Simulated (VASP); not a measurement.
# SnC4 (Im-3m) in VASP: further runs, part 2 of 2

VASP 6.6.1. The steps go on from the part before.

**3. Relaxation of cell and atoms, PBE**

The input, INCAR:

```
SYSTEM = SnC4
PREC = Accurate ; ENCUT = 600
EDIFF = 1E-7 ; ISMEAR = 0
SIGMA = 0.2 ; LREAL = .False.
LASPH = .True. ; NELM = 120
ALGO = Normal ; ISIF = 3
LWAVE = .False. ; LCHARG = .False.
GGA = PE ; IBRION = 2
NSW = 36 ; EDIFFG = -0.08
GGA_COMPAT = .False. ; NELMIN = 4
```

The input, KPOINTS:

```
Automatic mesh
0
Gamma
  4 4 4
  0 0 0
```

The input, POSCAR:

```
SnC4
1.0
   -2.7141351800      2.7141351800      2.7141351800
    2.7141351800     -2.7141351800      2.7141351800
    2.7141351800      2.7141351800     -2.7141351800
Sn C
1 4
Direct
    0.0000000000      0.0000000000      0.0000000000
    0.0000000000      0.0000000000      0.5000000000
    0.5000000000      0.0000000000      0.0000000000
    0.0000000000      0.5000000000      0.0000000000
    0.5000000000      0.5000000000      0.5000000000
```

Potentials or basis: VASP PAW PBE potentials, release 64 (Sn_d, C).

Run with:

```console
$ cat potpaw_PBE.64/Sn_d/POTCAR potpaw_PBE.64/C/POTCAR > POTCAR
$ mpirun -np 1 vasp_std > vasp.out
```

OUTCAR:

```text
SYSTEM = SnC4
   PREC = Accurate
   ENCUT = 600
   EDIFF = 1E-7
   ISMEAR = 0
   LREAL = .False.
   LASPH = .True.
   NELM = 120
   ISIF = 3
   GGA = PE
   IBRION = 2
   NSW = 36
   EDIFFG = -0.08
   NELMIN = 4

 ion  position               nearest neighbor table
   1  0.000  0.000  0.000-   2 2.35   3 2.35   4 2.35   5 2.35   2 2.35   4 2.35   3 2.35   5 2.35

   2  0.000  0.000  0.500-   1 2.35   1 2.35
   3  0.500  0.000  0.000-   1 2.35   1 2.35
   4  0.000  0.500  0.000-   1 2.35   1 2.35
   5  0.500  0.500  0.500-   1 2.35   1 2.35

  LATTYP: Found a body centered cubic cell.
 ALAT       =     5.4282703600

  Lattice vectors:

 A1 = (  -2.7141351800,   2.7141351800,   2.7141351800)
 A2 = (   2.7141351800,  -2.7141351800,   2.7141351800)
 A3 = (   2.7141351800,   2.7141351800,  -2.7141351800)

Analysis of symmetry for initial positions (statically):
=====================================================================
 Subroutine PRICEL returns:
 Original cell was already a primitive cell.

 Routine SETGRP: Setting up the symmetry group for a
 body centered cubic supercell.

 Subroutine GETGRP returns: Found 48 space group operations
 (whereof 48 operations were pure point group operations)
 out of a pool of 48 trial point group operations.

The static configuration has the point symmetry O_h .
[... 132 lines left out ...]
   LRPA    =     F    only Hartree local field effects (RPA)
 conjugate gradient relaxation of ions
 non-spin polarized calculation
 Gauss-broadening in eV      SIGMA  =   0.20
  energy-cutoff  :      600.00
  volume of cell :       79.98
 maximum number of plane-waves:      2718
 NGX is ok and might be reduce to    40

--------------------------------------- Ionic step        1  -------------------------------------------

 number of electron      29.9999996 magnetization

 Free energy of the ion-electron system (eV)
  ---------------------------------------------------
  ext. energy  EPLUGINS =         0.00000000
  ---------------------------------------------------
  free energy    TOTEN  =       -20.95988745 eV

  energy without entropy =      -20.84286298  energy(sigma->0) =      -20.90137521

 E-fermi :   3.0794     XC(G=0):  -9.6823

 val. band max:        3.0229976887   @ k =   0.2500   0.2500   0.0000
 cond. band min:       3.1284295511   @ k =   0.2500   0.2500   0.0000
 fundamental gap:      0.1054318624
 Fermi energy:         3.0793643913

 k-point     1 :       0.0000    0.0000    0.0000
  band No.  band energies     occupation
      1     -18.2210      2.00000
      2     -18.2210      2.00000
      3     -18.2210      2.00000
      4     -18.1145      2.00000
      5     -18.1145      2.00000
      6      -9.8673      2.00000
[... 242 lines left out ...]
--------------------------------------- Ionic step        3  -------------------------------------------

 number of electron      30.0000003 magnetization

 Free energy of the ion-electron system (eV)
  ---------------------------------------------------
  ext. energy  EPLUGINS =         0.00000000
  ---------------------------------------------------
  free energy    TOTEN  =       -21.63031730 eV

  energy without entropy =      -21.53003700  energy(sigma->0) =      -21.58017715

 E-fermi :   4.7570     XC(G=0): -10.4969

 val. band max:        4.6895531450   @ k =   0.2500   0.2500   0.0000
 cond. band min:       4.7955114022   @ k =   0.2500   0.2500   0.0000
 fundamental gap:      0.1059582571
 Fermi energy:         4.7569503041

 k-point     1 :       0.0000    0.0000    0.0000
  band No.  band energies     occupation
      1     -16.5783      2.00000
      2     -16.5783      2.00000
      3     -16.5783      2.00000
      4     -16.3713      2.00000
      5     -16.3713      2.00000
      6      -9.5264      2.00000
[... 197 lines left out ...]
  FREE ENERGIE OF THE ION-ELECTRON SYSTEM (eV)
  ---------------------------------------------------
  free  energy   TOTEN  =       -21.6303172985 eV

  energy  without entropy=      -21.5300370010  energy(sigma->0) =      -21.58017715

 reached required accuracy - stopping structural energy minimisation
```

CONTCAR:

```text
SnC4
   1.00000000000000
    -2.5537102972287924    2.5537102972287924    2.5537102972287924
     2.5537102972287924   -2.5537102972287924    2.5537102972287924
     2.5537102972287924    2.5537102972287924   -2.5537102972287924
  Sn              C
     1     4
Direct
     0.0000000000000000    0.0000000000000000    0.0000000000000000
     0.0000000000000000    0.0000000000000000    0.5000000000000000
     0.5000000000000000    0.0000000000000000    0.0000000000000000
     0.0000000000000000    0.5000000000000000    0.0000000000000000
     0.5000000000000000    0.5000000000000000    0.5000000000000000

  0.00000000E+00  0.00000000E+00  0.00000000E+00
  0.00000000E+00  0.00000000E+00  0.00000000E+00
  0.00000000E+00  0.00000000E+00  0.00000000E+00
  0.00000000E+00  0.00000000E+00  0.00000000E+00
  0.00000000E+00  0.00000000E+00  0.00000000E+00
```

It took 74 s on 1 thread of Intel Xeon 8481C, shared host; peak memory 0.24 GiB.

What came out:

- Free energy: -21.6303 eV
- Relaxed volume: 13.32 Å³/atom
- Relaxed cell: a = 4.423 Å, b = 4.423 Å, c = 4.423 Å, α = 109.47°, β = 109.47°, γ = 109.47°
- Space group after relaxing (to 0.1 Å): Im-3m (No. 229)
- Energy gained by relaxing: 134.1 meV/atom
- Ionic steps: 3
- Pressure after relaxing: 0.0 GPa
- Band gap on the k mesh: zero (bands 15 and 16 overlap by 0.52 eV)

The path:
```
step  energy change (eV)  largest force (eV/Å)  pressure (GPa)  volume (Å³)
   1              0.0000                0.0000          -13.58        79.98
   2             -0.6606                0.0000            2.44        65.29
   3             -0.6704                0.0000           -0.01        66.62
```

Final structure:
```cif
data_structure
_symmetry_space_group_name_H-M 'P 1'
_symmetry_Int_Tables_number 1
_cell_length_a 4.4232
_cell_length_b 4.4232
_cell_length_c 4.4232
_cell_angle_alpha 109.471
_cell_angle_beta 109.471
_cell_angle_gamma 109.471
_cell_volume 66.62
loop_
_atom_site_label
_atom_site_type_symbol
_atom_site_fract_x
_atom_site_fract_y
_atom_site_fract_z
_atom_site_occupancy
Sn1 Sn 0.00000 0.00000 0.00000 1
C1 C 0.00000 0.00000 0.50000 1
C2 C 0.50000 0.00000 0.00000 1
C3 C 0.00000 0.50000 0.00000 1
C4 C 0.50000 0.50000 0.50000 1
```

Levels at points of the mesh, in eV from the Fermi level:
| k point | band 11 | band 12 | band 13 | band 14 | band 15 | band 16 | band 17 | band 18 | band 19 |
| --- | --- | --- | --- | --- | --- | --- | --- | --- | --- |
| (0.00, 0.00, 0.00) | -5.27 | -5.27 | -2.30 | -2.30 | -2.30 | 0.48 | 2.28 | 2.28 | 2.28 |
| (0.50, 0.00, 0.00) | -4.79 | -1.35 | -1.19 | -0.74 | -0.28 | -0.23 | 0.33 | 1.02 | 1.48 |
| (0.50, 0.50, 0.50) | -4.22 | -4.22 | -1.08 | -1.08 | -1.08 | 3.11 | 3.11 | 3.11 | 3.77 |

Caveat: the k points lie up to 0.43 Å⁻¹ apart in the final cell, too coarse for converged energies and pressures of a metal; the volume moved by over 15 % at a fixed basis, so the end points are rough; semilocal functionals underestimate gaps, and a narrow one can read as zero; spin-orbit coupling is left out, which moves the levels of the heavy elements.

The gap in the log of VASP goes by the Fermi energy; the results here count the filled bands.